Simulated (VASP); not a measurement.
# Dy3Re (Pm-3m) in VASP: relaxation of cell and atoms with PBE

Aim: the relaxation of cell and atoms of Dy3Re with PBE.

All numbers are computed with VASP 6.6.1; they aren't measurements. Logs are shortened: lines on timing, memory, paths and dates and some standing lists are left out, and cuts for length are marked.

## (1) The cell of the first run

It takes space group Pm-3m (No. 221, cubic). Conventional cell: a = 4.595 Å, b = 4.595 Å, c = 4.595 Å, α = 90.00°, β = 90.00°, γ = 90.00°. Dy (site symmetry 4/mmm) has 8 Dy at 3.25 Å and 4 Re at 3.25 Å within 4.3 Å. Within 4.3 Å of Re (site symmetry m-3m) lie 12 Dy at 3.25 Å.

The cell was generated, and may not be a known phase.

## (2) Relaxation of cell and atoms, PBE, collinear spin

INCAR reads:

```
SYSTEM = Dy3Re
ALGO = Normal
EDIFF = 1E-7
EDIFFG = -0.01
ENCUT = 600
GGA = PE
GGA_COMPAT = .FALSE.
IBRION = 2
ISIF = 3
ISMEAR = 0
ISPIN = 2
KPAR = 4
LASPH = .TRUE.
LCHARG = .FALSE.
LMAXMIX = 6
LORBIT = 11
LREAL = .FALSE.
LWAVE = .FALSE.
MAGMOM = 0 0 0 0.67
NELM = 200
NELMIN = 4
NSW = 100
PREC = Accurate
SIGMA = 0.1
```

KPOINTS reads:

```
k-points
0
G
  10 10 10
  0 0 0
```

POSCAR reads:

```
Dy3Re
1.0
    4.5948511013      0.0000000000      0.0000000000
    0.0000000000      4.5948511013      0.0000000000
    0.0000000000      0.0000000000      4.5948511013
Dy Re
3 1
Direct
    0.0000000000      0.5000000000      0.5000000000
    0.5000000000      0.5000000000      0.0000000000
    0.5000000000      0.0000000000      0.5000000000
    0.0000000000      0.0000000000      0.0000000000
```

Potentials or basis: VASP PAW PBE potentials, release 64 (Dy_3, Re), 4f in core.

The run is started by

```console
> cat potpaw_PBE.64/Dy_3/POTCAR potpaw_PBE.64/Re/POTCAR > POTCAR
> mpirun -np 4 vasp_std > vasp.out
```

OUTCAR:

```text
SYSTEM = Dy3Re
   EDIFF = 1E-7
   EDIFFG = -0.01
   ENCUT = 600
   GGA = PE
   IBRION = 2
   ISIF = 3
   ISMEAR = 0
   ISPIN = 2
   LASPH = .TRUE.
   LORBIT = 11
   LREAL = .FALSE.
   NELM = 200
   NELMIN = 4
   NSW = 100
   PREC = Accurate

 ion  position               nearest neighbor table
   1  0.000  0.500  0.500-   2 3.25   3 3.25   4 3.25   2 3.25   4 3.25   3 3.25   4 3.25   4 3.25
                             2 3.25   3 3.25   2 3.25   3 3.25
   2  0.500  0.500  0.000-   1 3.25   3 3.25   4 3.25   1 3.25   3 3.25   3 3.25   4 3.25   3 3.25
                             1 3.25   4 3.25   1 3.25   4 3.25
   3  0.500  0.000  0.500-   1 3.25   2 3.25   4 3.25   2 3.25   4 3.25   1 3.25   2 3.25   2 3.25
                             1 3.25   4 3.25   4 3.25   1 3.25
   4  0.000  0.000  0.000-   1 3.25   2 3.25   3 3.25   1 3.25   3 3.25   1 3.25   2 3.25   1 3.25
                             2 3.25   3 3.25   3 3.25   2 3.25

  LATTYP: Found a simple cubic cell.
 ALAT       =     4.5948511013

  Lattice vectors:

 A1 = (   4.5948511013,   0.0000000000,   0.0000000000)
 A2 = (   0.0000000000,   4.5948511013,   0.0000000000)
 A3 = (   0.0000000000,   0.0000000000,   4.5948511013)

Analysis of symmetry for initial positions (statically):
=====================================================================
 Subroutine PRICEL returns:
 Original cell was already a primitive cell.

 Routine SETGRP: Setting up the symmetry group for a
 simple cubic supercell.

 Subroutine GETGRP returns: Found 48 space group operations
 (whereof 48 operations were pure point group operations)
 out of a pool of 48 trial point group operations.

The static configuration has the point symmetry O_h .

Analysis of symmetry for dynamics (positions and initial velocities):
=====================================================================
 Subroutine PRICEL returns:
 Original cell was already a primitive cell.

 Routine SETGRP: Setting up the symmetry group for a
 simple cubic supercell.

 Subroutine GETGRP returns: Found 48 space group operations
 (whereof 48 operations were pure point group operations)
 out of a pool of 48 trial point group operations.

The dynamic configuration has the point symmetry O_h .

Analysis of structural, dynamic, and magnetic symmetry:
=====================================================================
 Subroutine PRICEL returns:
 Original cell was already a primitive cell.

 Routine SETGRP: Setting up the symmetry group for a
 simple cubic supercell.

 Subroutine GETGRP returns: Found 48 space group operations
 (whereof 48 operations were pure point group operations)
 out of a pool of 48 trial point group operations.

The overall configuration has the point symmetry O_h .

 Subroutine INISYM returns: Found 48 space group operations
 (whereof 48 operations are pure point group operations),
 and found     1 'primitive' translations

----------------------------------------------------------------------------------------

                                     Primitive cell

  volume of cell :      97.0095

  direct lattice vectors                    reciprocal lattice vectors
     4.594851101  0.000000000  0.000000000     0.217634909  0.000000000  0.000000000
     0.000000000  4.594851101  0.000000000     0.000000000  0.217634909  0.000000000
     0.000000000  0.000000000  4.594851101     0.000000000  0.000000000  0.217634909

  length of vectors
     4.594851101  4.594851101  4.594851101     0.217634909  0.217634909  0.217634909

  position of ions in fractional coordinates (direct lattice)
     0.000000000  0.500000000  0.500000000
     0.500000000  0.500000000  0.000000000
     0.500000000  0.000000000  0.500000000
     0.000000000  0.000000000  0.000000000

  ion indices of the primitive-cell ions
   primitive index   ion index
                 1           1
                 2           2
                 3           3
                 4           4

----------------------------------------------------------------------------------------

 KPOINTS: k-points

Automatic generation of k-mesh.
 Grid dimensions read from file:
 generate k-points for:   10   10   10

 Generating k-lattice:

  Cartesian coordinates                     Fractional coordinates (reciprocal lattice)
     0.021763491  0.000000000  0.000000000     0.100000000  0.000000000  0.000000000
     0.000000000  0.021763491  0.000000000     0.000000000  0.100000000  0.000000000
     0.000000000  0.000000000  0.021763491     0.000000000  0.000000000  0.100000000

  Length of vectors
     0.021763491  0.021763491  0.021763491

  Shift w.r.t. Gamma in fractional coordinates (k-lattice)
     0.000000000  0.000000000  0.000000000

 Subroutine IBZKPT returns following result:
 ===========================================

 Found     56 irreducible k-points:

 Following reciprocal coordinates:
            Coordinates               Weight
  0.000000  0.000000  0.000000      1.000000
  0.100000  0.000000  0.000000      6.000000
  0.200000  0.000000  0.000000      6.000000
  0.300000  0.000000  0.000000      6.000000
  0.400000  0.000000  0.000000      6.000000
  0.500000  0.000000  0.000000      3.000000
[... 16 lines left out ...]
  0.200000  0.100000  0.100000     24.000000
  0.300000  0.100000  0.100000     24.000000
 [... further k-points ...]
   k-points           NKPTS =     56   k-points in BZ     NKDIM =     56   number of bands    NBANDS=     21
   number of dos      NEDOS =    301   number of ions     NIONS =      4
   total plane-waves  NPLWV =  64000
   dimension x,y,z NGX =    40 NGY =   40 NGZ =   40
   dimension x,y,z NGXF=    80 NGYF=   80 NGZF=   80
   ions per type =               3   1
   NGX,Y,Z   is equivalent  to a cutoff of  14.47, 14.47, 14.47 a.u.
   NGXF,Y,Z  is equivalent  to a cutoff of  28.94, 28.94, 28.94 a.u.
 SYSTEM =  Dy3Re
   PREC   = accura    normal or accurate (medium, high low for compatibility)
   ISTART =      0    job   : 0-new  1-cont  2-samecut
   ICHARG =      2    charge: 1-file 2-atom 10-const
   ISPIN  =      2    spin polarized calculation?
   LNONCOLLINEAR =      F non collinear calculations
   LSORBIT =      F    spin-orbit coupling
   LASPH  =      T    aspherical Exc in radial PAW
   ENCUT  =  600.0 eV  44.10 Ry    6.64 a.u.   9.18  9.18  9.18*2*pi/ulx,y,z
   NELM   =    200;   NELMIN=  4; NELMDL= -5     # of ELM steps
   EDIFF  = 0.1E-06   stopping-criterion for ELM
   LREAL  =      F    real-space projection
   EDIFFG = -.1E-01   stopping-criterion for IOM
   NSW    =    100    number of steps for IOM
   IBRION =      2    ionic relax: 0-MD 1-quasi-New 2-CG
   NFREE  =      1    steps in history (QN), initial steepest desc. (CG)
   ISIF   =      3    stress and relaxation
   ISYM   =      2    0-nonsym 1-usesym 2-fastsym
   POTIM  = 0.5000    time-step for ionic-motion
   TEBEG  =    0.0;   TEEND  =   0.0 temperature during run
   PSTRESS=    0.0 pullay stress
   NELECT =      34.0000    total number of electrons
   NUPDOWN=      -1.0000    fix difference up-down
   EMIN   =  10.00;   EMAX   =-10.00  energy-range for DOS
   EFERMI =   0.00;   METHOD = LEGACY
   ISMEAR =     0;   SIGMA  =   0.10  broadening in eV -4-tet -1-fermi 0-gaus
   EFERMI_NEDOS =   21; number of points for ismear=-14 and -15
   IALGO  =     38    algorithm
   IMIX   =      4    mixing-type and parameters
     AMIX     =   0.40;   BMIX     =  1.00
     AMIX_MAG =   1.60;   BMIX_MAG =  1.00
  volume/ion in A,a.u.               =      24.25       163.66
  Fermi-wavevector in a.u.,A,eV,Ry     =   1.154241  2.181199 18.126654  1.332271
  Thomas-Fermi vector in A             =   2.290879
   LORBIT       =     11    0 simple, 1 ext, 2 COOP (PROOUT), +10 PAW based schemes
   GGA     = PE    functional components
   LHFCALC =     F    Hartree Fock is set to
   AEXX    =    0.0000 exact exchange contribution
   IVDW    =     0    specifies the selected vdW correction
   LEPSILON=     F    determine dielectric tensor
   LRPA    =     F    only Hartree local field effects (RPA)
 conjugate gradient relaxation of ions
 spin polarized calculation
 Gauss-broadening in eV      SIGMA  =   0.10
  energy-cutoff  :      600.00
  volume of cell :       97.01
 maximum number of plane-waves:      3258
 NGX is ok and might be reduce to    40

--------------------------------------- Ionic step        1  -------------------------------------------

 number of electron      33.9999998 magnetization       0.1956061

 number of electron      33.9999998 magnetization      -0.0002988

 Free energy of the ion-electron system (eV)
  ---------------------------------------------------
  ext. energy  EPLUGINS =         0.00000000
  ---------------------------------------------------
  free energy    TOTEN  =       -24.62119404 eV

  energy without entropy =      -24.59117588  energy(sigma->0) =      -24.60618496

------------------------ aborting loop because EDIFF is reached ----------------------------------------

  FORCE on cell =-STRESS in cart. coord.  units (eV):
  Direction    XX          YY          ZZ          XY          YZ          ZX
  --------------------------------------------------------------------------------------
  -------------------------------------------------------------------------------------
  Total        0.2176250      0.2176250      0.2176250      0.0000000      0.0000000      0.0000000
  in kB        3.5942237      3.5942237      3.5942237      0.0000000      0.0000000      0.0000000
  external PRESSURE =       3.5942237 kB  Pullay stress =       0.0000000 kB
[... 61 lines left out ...]
  energy  without entropy=      -24.5909207657  energy(sigma->0) =      -24.60623516

--------------------------------------- Ionic step        3  -------------------------------------------

 number of electron      33.9999998 magnetization      -0.0001517

 Free energy of the ion-electron system (eV)
  ---------------------------------------------------
  ext. energy  EPLUGINS =         0.00000000
  ---------------------------------------------------
  free energy    TOTEN  =       -24.62173290 eV

  energy without entropy =      -24.59132986  energy(sigma->0) =      -24.60653138

 E-fermi :   4.3015     XC(G=0): -10.9823

 val. band max:        4.2959533483   @ k =   0.5000   0.2000   0.1000
 cond. band min:       4.3028608330   @ k =   0.5000   0.2000   0.0000
 fundamental gap:      0.0069074847
 Fermi energy:         4.3015473777

 spin component 1

 k-point     1 :       0.0000    0.0000    0.0000
  band No.  band energies     occupation
      1     -19.2210      1.00000
      2     -19.2210      1.00000
      3     -19.2210      1.00000
      4     -18.5201      1.00000
      5     -18.5201      1.00000
      6     -18.5201      1.00000
[... 565 lines left out ...]
     20       5.2683      0.00000
     21       6.1085      0.00000

 [... further k-points ...]

 spin component 2

 k-point     1 :       0.0000    0.0000    0.0000
  band No.  band energies     occupation
      1     -19.2210      1.00000
      2     -19.2210      1.00000
      3     -19.2210      1.00000
      4     -18.5201      1.00000
      5     -18.5201      1.00000
      6     -18.5201      1.00000
[... 598 lines left out ...]
  FREE ENERGIE OF THE ION-ELECTRON SYSTEM (eV)
  ---------------------------------------------------
  free  energy   TOTEN  =       -24.6217329020 eV

  energy  without entropy=      -24.5913298554  energy(sigma->0) =      -24.60653138

 reached required accuracy - stopping structural energy minimisation

 total charge

# of ion       s       p       d       tot
------------------------------------------
    1        0.457   6.501   1.309   8.267
    2        0.457   6.501   1.309   8.267
    3        0.457   6.501   1.309   8.267
    4        0.595   0.250   4.750   5.596
--------------------------------------------------
tot          1.966  19.754   8.677  30.397

 magnetization (x)

# of ion       s       p       d       tot
------------------------------------------
    1        0.000   0.000   0.000   0.000
    2        0.000   0.000   0.000   0.000
    3        0.000   0.000   0.000   0.000
    4       -0.000  -0.000  -0.000  -0.000
--------------------------------------------------
tot         -0.000  -0.000  -0.000  -0.000
```

Run time: 5.3 min. Hardware: 4 MPI ranks of Intel Xeon Platinum 8259CL at 2.50GHz (Skylake/Cascade Lake), shared host; peak memory 0.45 GiB.

What came out:

| Property | Result |
| --- | --- |
| Free energy | -24.6217 eV |
| Relaxed volume | 24.37 Å³/atom |
| Relaxed cell | a = 4.602 Å, b = 4.602 Å, c = 4.602 Å, α = 90.00°, β = 90.00°, γ = 90.00° |
| Space group after relaxing (to 0.1 Å) | Pm-3m (No. 221) |
| Energy gained by relaxing | 0.1 meV/atom |
| Ionic steps | 3 |
| Pressure after relaxing | 0.0 GPa |
| Band gap on the k mesh | zero (filled and empty bands overlap) |
| Net moment | 0.00 μB per cell |
| Valence electrons inside the program's atomic spheres | Dy 8.27; Re 5.60 |

Step by step:
```csv
step,energy change (eV),largest force (eV/Å),pressure (GPa),volume (Å³)
1,0.0000,0.0000,0.36,97.01
2,-0.0004,0.0000,-0.21,97.78
3,-0.0005,0.0000,0.00,97.49
```

Final structure:
```xyz
4
Lattice="4.6024 0.0000 0.0000 0.0000 4.6024 0.0000 0.0000 0.0000 4.6024" Properties=species:S:1:pos:R:3 pbc="T T T"
Dy    0.0000    2.3012    2.3012
Dy    2.3012    2.3012    0.0000
Dy    2.3012    0.0000    2.3012
Re    0.0000    0.0000    0.0000
```

Caveat: the magnetic or orbital state may not be the lowest; the moments typed at the start vanished in this run; spin-orbit coupling is left out, which moves the levels of the heavy elements; the 4f electrons are frozen in the core, so they carry no moment and show no levels.
